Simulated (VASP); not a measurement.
# TaN (Fmm2) in VASP: single point with PBE

Aim: the single point of TaN with PBE.

Everything below comes from runs of VASP 6.6.1. Logs are shortened: lines on timing, memory, paths and dates and some standing lists are left out, and cuts for length are marked.

### 1 The cell of the first run

Symmetry: Fmm2, No. 42, orthorhombic system. Conventional cell: a = 4.262 Å, b = 4.725 Å, c = 4.262 Å, α = 90.00°, β = 90.00°, γ = 90.00°. Within 2.7 Å of Ta (site symmetry mm2) lie 6 N at 2.04 to 2.36 Å. Within 2.7 Å of N (site symmetry mm2) lie 6 Ta at 2.04 to 2.36 Å.

### 2 Single point, PBE (atoms displaced along a vibrational mode, the cell strained)

Input file INCAR:

```
PREC     = Accurate       # precision mode
ENCUT    = 700            # plane-wave cutoff, eV
EDIFF    = 1E-6           # SCF threshold, eV
ISMEAR   = 0              # smearing method
SIGMA    = 0.15           # smearing width, eV
LREAL    = F              # projectors in reciprocal space
LASPH    = T              # aspherical terms in the spheres
NELM     = 120            # most SCF steps
ALGO     = Normal         # electronic algorithm
ISIF     = 2              # what is computed and relaxed
LWAVE    = F              # write WAVECAR
LCHARG   = F              # write CHGCAR
GGA      = PE             # functional
NBANDS   = 16             # bands
GGA_COMPAT= F
```

Input file KPOINTS:

```
Automatic mesh
0
Gamma
  18 18 18
```

Input file POSCAR:

```
TaN
1.0
    0.0000000000      2.1308283279      2.3626801149
    2.1308283279      0.0000000000      2.3626801149
    2.1308283279      2.1308283279      0.0000000000
Ta N
1 1
Direct
    0.4984171920      0.5015828080      0.5015828080
    0.0204473300     -0.0204473300     -0.0204473300
```

Potentials or basis: VASP PAW PBE potentials, release 64 (Ta_sv_GW, N).

Started as:

```console
$ cat potpaw_PBE.64/Ta_sv_GW/POTCAR potpaw_PBE.64/N/POTCAR > POTCAR
$ mpirun -np 1 vasp_std > vasp.out
```

OUTCAR:

```text
PREC = Accurate
   ENCUT = 700
   EDIFF = 1E-6
   ISMEAR = 0
   LREAL = F
   LASPH = T
   NELM = 120
   ISIF = 2
   GGA = PE

 ion  position               nearest neighbor table
   1  0.498  0.502  0.502-   2 2.04   2 2.13   2 2.13   2 2.22   2 2.36   2 2.36
   2  0.020  0.980  0.980-   1 2.04   1 2.13   1 2.13   1 2.22   1 2.36   1 2.36

  LATTYP: Found a body centered tetragonal cell.
 ALAT       =     3.0134463204
 C/A-ratio  =     1.5680917220

  Lattice vectors:

 A1 = (  -2.1308283279,   0.0000000000,   2.3626801149)
 A2 = (   2.1308283279,   0.0000000000,   2.3626801149)
 A3 = (   0.0000000000,   2.1308283279,  -2.3626801149)

Analysis of symmetry for initial positions (statically):
=====================================================================
 Subroutine PRICEL returns:
 Original cell was already a primitive cell.

 Routine SETGRP: Setting up the symmetry group for a
 body centered tetragonal supercell.

 Subroutine GETGRP returns: Found  4 space group operations
 (whereof  4 operations were pure point group operations)
 out of a pool of 16 trial point group operations.

The static configuration has the point symmetry C_2v.

Analysis of symmetry for dynamics (positions and initial velocities):
=====================================================================
 Subroutine PRICEL returns:
 Original cell was already a primitive cell.

 Routine SETGRP: Setting up the symmetry group for a
 body centered tetragonal supercell.

 Subroutine GETGRP returns: Found  4 space group operations
 (whereof  4 operations were pure point group operations)
 out of a pool of 16 trial point group operations.

The dynamic configuration has the point symmetry C_2v.

 Subroutine INISYM returns: Found  4 space group operations
 (whereof  4 operations are pure point group operations),
 and found     1 'primitive' translations

----------------------------------------------------------------------------------------

                                     Primitive cell

  volume of cell :      21.4552

  direct lattice vectors                    reciprocal lattice vectors
     0.000000000  2.130828328  2.362680115    -0.234650532  0.234650532  0.211624078
     2.130828328  0.000000000  2.362680115     0.234650532 -0.234650532  0.211624078
     2.130828328  2.130828328  0.000000000     0.234650532  0.234650532 -0.211624078

  length of vectors
     3.181616993  3.181616993  3.013446320     0.393581623  0.393581623  0.393581623

  position of ions in fractional coordinates (direct lattice)
     0.498417192  0.501582808  0.501582808
     0.020447330  0.979552670  0.979552670

  ion indices of the primitive-cell ions
   primitive index   ion index
                 1           1
                 2           2

----------------------------------------------------------------------------------------

 KPOINTS: Automatic mesh

Automatic generation of k-mesh.
 Grid dimensions read from file:
 generate k-points for:   18   18   18

 Generating k-lattice:

  Cartesian coordinates                     Fractional coordinates (reciprocal lattice)
    -0.013036141  0.013036141  0.011756893     0.055555556 -0.000000000  0.000000000
     0.013036141 -0.013036141  0.011756893    -0.000000000  0.055555556  0.000000000
     0.013036141  0.013036141 -0.011756893     0.000000000  0.000000000  0.055555556

  Length of vectors
     0.021865646  0.021865646  0.021865646

  Shift w.r.t. Gamma in fractional coordinates (k-lattice)
     0.000000000  0.000000000  0.000000000

 Subroutine IBZKPT returns following result:
 ===========================================

 Found    865 irreducible k-points:

 Following reciprocal coordinates:
            Coordinates               Weight
  0.000000  0.000000  0.000000      1.000000
  0.055556 -0.000000  0.000000      8.000000
  0.111111 -0.000000  0.000000      8.000000
  0.166667 -0.000000  0.000000      8.000000
  0.222222 -0.000000  0.000000      8.000000
  0.277778  0.000000  0.000000      8.000000
[... 16 lines left out ...]
 -0.277778  0.055556  0.000000      8.000000
 -0.222222  0.055556  0.000000      8.000000
 [... further k-points ...]
   k-points           NKPTS =    865   k-points in BZ     NKDIM =    865   number of bands    NBANDS=     16
   number of dos      NEDOS =    301   number of ions     NIONS =      2
   total plane-waves  NPLWV =  21952
   dimension x,y,z NGX =    28 NGY =   28 NGZ =   28
   dimension x,y,z NGXF=    56 NGYF=   56 NGZF=   56
   ions per type =               1   1
   NGX,Y,Z   is equivalent  to a cutoff of  14.63, 14.63, 15.45 a.u.
   NGXF,Y,Z  is equivalent  to a cutoff of  29.26, 29.26, 30.89 a.u.
 SYSTEM =  unknown system
   PREC   = accura    normal or accurate (medium, high low for compatibility)
   ISTART =      0    job   : 0-new  1-cont  2-samecut
   ICHARG =      2    charge: 1-file 2-atom 10-const
   ISPIN  =      1    spin polarized calculation?
   LNONCOLLINEAR =      F non collinear calculations
   LSORBIT =      F    spin-orbit coupling
   LASPH  =      T    aspherical Exc in radial PAW
   ENCUT  =  700.0 eV  51.45 Ry    7.17 a.u.   6.86  6.86  6.50*2*pi/ulx,y,z
   NELM   =    120;   NELMIN=  2; NELMDL= -5     # of ELM steps
   EDIFF  = 0.1E-05   stopping-criterion for ELM
   LREAL  =      F    real-space projection
   EDIFFG = 0.1E-04   stopping-criterion for IOM
   NSW    =      0    number of steps for IOM
   IBRION =     -1    ionic relax: 0-MD 1-quasi-New 2-CG
   NFREE  =      0    steps in history (QN), initial steepest desc. (CG)
   ISIF   =      2    stress and relaxation
   ISYM   =      2    0-nonsym 1-usesym 2-fastsym
   POTIM  = 0.5000    time-step for ionic-motion
   TEBEG  =    0.0;   TEEND  =   0.0 temperature during run
   PSTRESS=    0.0 pullay stress
   NELECT =      18.0000    total number of electrons
   NUPDOWN=      -1.0000    fix difference up-down
   EMIN   =  10.00;   EMAX   =-10.00  energy-range for DOS
   EFERMI =   0.00;   METHOD = LEGACY
   ISMEAR =     0;   SIGMA  =   0.15  broadening in eV -4-tet -1-fermi 0-gaus
   EFERMI_NEDOS =   21; number of points for ismear=-14 and -15
   IALGO  =     38    algorithm
   IMIX   =      4    mixing-type and parameters
     AMIX     =   0.40;   BMIX     =  1.00
     AMIX_MAG =   1.60;   BMIX_MAG =  1.00
  volume/ion in A,a.u.               =      10.73        72.39
  Fermi-wavevector in a.u.,A,eV,Ry     =   1.544028  2.917789 32.436577  2.384021
  Thomas-Fermi vector in A             =   2.649607
   LORBIT       =      0    0 simple, 1 ext, 2 COOP (PROOUT), +10 PAW based schemes
   GGA     = PE    functional components
   LHFCALC =     F    Hartree Fock is set to
   AEXX    =    0.0000 exact exchange contribution
   IVDW    =     0    specifies the selected vdW correction
   LEPSILON=     F    determine dielectric tensor
   LRPA    =     F    only Hartree local field effects (RPA)
 non-spin polarized calculation
 Gauss-broadening in eV      SIGMA  =   0.15
  energy-cutoff  :      700.00
  volume of cell :       21.46
 maximum number of plane-waves:       922
   NGX = 13   NGY = 13   NGZ = 13

 number of electron      18.0000000 magnetization

 Free energy of the ion-electron system (eV)
  ---------------------------------------------------
  ext. energy  EPLUGINS =         0.00000000
  ---------------------------------------------------
  free energy    TOTEN  =       -24.09992891 eV

  energy without entropy =      -24.08975751  energy(sigma->0) =      -24.09484321

 E-fermi :  13.5810     XC(G=0): -13.7068

 val. band max:       13.5793389774   @ k =  -0.2778   0.0000   0.0556
 cond. band min:      13.5825943074   @ k =  -0.0000  -0.2222  -0.2778
 fundamental gap:      0.0032553300
 Fermi energy:        13.5810071246

 k-point     1 :       0.0000    0.0000    0.0000
  band No.  band energies     occupation
      1     -55.8484      2.00000
      2     -22.0826      2.00000
      3     -22.0457      2.00000
      4     -22.0279      2.00000
      5      -5.1623      2.00000
      6       9.4790      2.00000
[... 8 lines left out ...]
     15      22.9354      0.00000
     16      36.3915      0.00000

 k-point     2 :       0.0556   -0.0000    0.0000
  band No.  band energies     occupation
      1     -55.8467      2.00000
      2     -22.0940      2.00000
      3     -22.0612      2.00000
      4     -22.0336      2.00000
      5      -5.0869      2.00000
      6       9.0543      2.00000
[... 8 lines left out ...]
     15      23.1653      0.00000
     16      35.1376      0.00000

 k-point     3 :       0.1111   -0.0000    0.0000
  band No.  band energies     occupation
      1     -55.8418      2.00000
      2     -22.1593      2.00000
      3     -22.0862      2.00000
      4     -22.0368      2.00000
      5      -4.8671      2.00000
      6       8.2707      2.00000
[... 8 lines left out ...]
     15      23.8104      0.00000
     16      33.2986      0.00000

 k-point     4 :       0.1667   -0.0000    0.0000
  band No.  band energies     occupation
      1     -55.8343      2.00000
      2     -22.2773      2.00000
      3     -22.1067      2.00000
      4     -22.0391      2.00000
      5      -4.5216      2.00000
      6       7.3656      2.00000
[... 8 lines left out ...]
     15      24.7221      0.00000
     16      31.5196      0.00000

 k-point     5 :       0.2222   -0.0000    0.0000
  band No.  band energies     occupation
      1     -55.8252      2.00000
      2     -22.4210      2.00000
      3     -22.1295      2.00000
      4     -22.0414      2.00000
      5      -4.0789      2.00000
      6       6.4267      2.00000
[... 8 lines left out ...]
     15      25.5463      0.00000
     16      30.1917      0.00000

 k-point     6 :       0.2778    0.0000    0.0000
  band No.  band energies     occupation
      1     -55.8154      2.00000
      2     -22.5704      2.00000
      3     -22.1532      2.00000
      4     -22.0437      2.00000
      5      -3.5761      2.00000
      6       5.5153      2.00000
[... 8 lines left out ...]
     15      25.6643      0.00000
     16      29.6546      0.00000
[... 267 lines left out ...]
 k-point    21 :      -0.3889    0.0556    0.0000
  band No.  band energies     occupation
      1     -55.7955      2.00000
      2     -22.8549      2.00000
      3     -22.2144      2.00000
      4     -22.0432      2.00000
      5      -2.3853      2.00000
      6       3.7745      2.00000
[... 8 lines left out ...]
     15      25.2596      0.00000
     16      26.3088      0.00000

 k-point    22 :      -0.3333    0.0556    0.0000
  band No.  band energies     occupation
      1     -55.8016      2.00000
      2     -22.7691      2.00000
      3     -22.1990      2.00000
      4     -22.0376      2.00000
      5      -2.7790      2.00000
      6       4.3458      2.00000
[... 8 lines left out ...]
     15      25.3152      0.00000
     16      27.4691      0.00000

 k-point    23 :      -0.2778    0.0556    0.0000
  band No.  band energies     occupation
      1     -55.8099      2.00000
      2     -22.6494      2.00000
      3     -22.1780      2.00000
      4     -22.0330      2.00000
      5      -3.2647      2.00000
      6       5.0978      2.00000
[... 8 lines left out ...]
     15      25.6481      0.00000
     16      29.0103      0.00000

 k-point    24 :      -0.2222    0.0556    0.0000
  band No.  band energies     occupation
      1     -55.8193      2.00000
      2     -22.5084      2.00000
      3     -22.1542      2.00000
      4     -22.0298      2.00000
      5      -3.7714      2.00000
      6       5.9597      2.00000
[... 8 lines left out ...]
     15      25.7980      0.00000
     16      30.6592      0.00000

 [... further k-points ...]

------------------------ aborting loop because EDIFF is reached ----------------------------------------

  FORCE on cell =-STRESS in cart. coord.  units (eV):
  Direction    XX          YY          ZZ          XY          YZ          ZX
  --------------------------------------------------------------------------------------
  -------------------------------------------------------------------------------------
  Total        3.7334483      3.0791887     -2.0513980      0.0000000      0.0000000      0.0000000
  in kB      278.7974999    229.9402746   -153.1893789      0.0000000      0.0000000      0.0000000
  external PRESSURE =     118.5161319 kB  Pullay stress =       0.0000000 kB

 VOLUME and BASIS-vectors are now :
 -----------------------------------------------------------------------------
  energy-cutoff  :      700.00
  volume of cell :       21.46
      direct lattice vectors                 reciprocal lattice vectors
     0.000000000  2.130828328  2.362680115    -0.234650532  0.234650532  0.211624078
     2.130828328  0.000000000  2.362680115     0.234650532 -0.234650532  0.211624078
     2.130828328  2.130828328  0.000000000     0.234650532  0.234650532 -0.211624078

 POSITION                                       TOTAL-FORCE (eV/Angst)
 -----------------------------------------------------------------------------------
      2.13757      2.13083      2.36268        -1.280387      0.000000      0.000000
      4.17452      2.13083      2.36268         1.280387      0.000000      0.000000
 -----------------------------------------------------------------------------------
    total drift:                               -0.000025      0.000000      0.000000

  FREE ENERGIE OF THE ION-ELECTRON SYSTEM (eV)
  ---------------------------------------------------
  free  energy   TOTEN  =       -24.0999289121 eV

  energy  without entropy=      -24.0897575069  energy(sigma->0) =      -24.09484321
```

Wall time 7.1 min (1 thread of Intel Xeon 6975P-C (Granite Rapids), shared host); peak memory 0.59 GiB.

Results:

| Quantity | Value |
| --- | --- |
| Free energy | -24.0999 eV |
| Pressure | 11.9 GPa |
| Largest force | 1.280 eV/Å |
| Band gap on the k mesh | zero (bands 9 and 10 overlap by 3.47 eV) |

Forces on the atoms (eV/Å):
```
Ta  -1.280  0.000  0.000
N    1.280  0.000  0.000
```

Stress tensor (GPa, compression positive):
```
 27.88   0.00   0.00
  0.00  22.99   0.00
  0.00   0.00 -15.32
```

Levels at points of the mesh, in eV from the Fermi level:
| k point | band 6 | band 7 | band 8 | band 9 | band 10 | band 11 | band 12 | band 13 |
| --- | --- | --- | --- | --- | --- | --- | --- | --- |
| (0.00, 0.00, 0.00) | -4.10 | -4.10 | -3.82 | -2.27 | -1.47 | -1.47 | -1.32 | 1.08 |
| (0.50, 0.00, 0.00) | -10.23 | -7.58 | -7.51 | 1.76 | 2.09 | 2.53 | 3.69 | 5.84 |
| (0.50, 0.50, 0.00) | -7.13 | -5.68 | -4.28 | -3.74 | 2.30 | 3.51 | 3.53 | 4.27 |
| (0.50, 0.00, 0.50) | -6.17 | -5.77 | -4.54 | -4.28 | 1.76 | 2.79 | 4.32 | 5.19 |
| (0.00, 0.50, 0.50) | -6.13 | -5.29 | -4.80 | -4.53 | 1.73 | 2.79 | 4.32 | 5.12 |

Caveat: the cell differs from its parent crystal (atoms displaced along a vibrational mode, the cell strained); the stress differs along the axes, from -15 to 28 GPa; spin-orbit coupling is left out, which moves the levels of the heavy elements; forces of over 1 eV/Å act on the atoms, so gaps and moduli don't describe the material at rest.
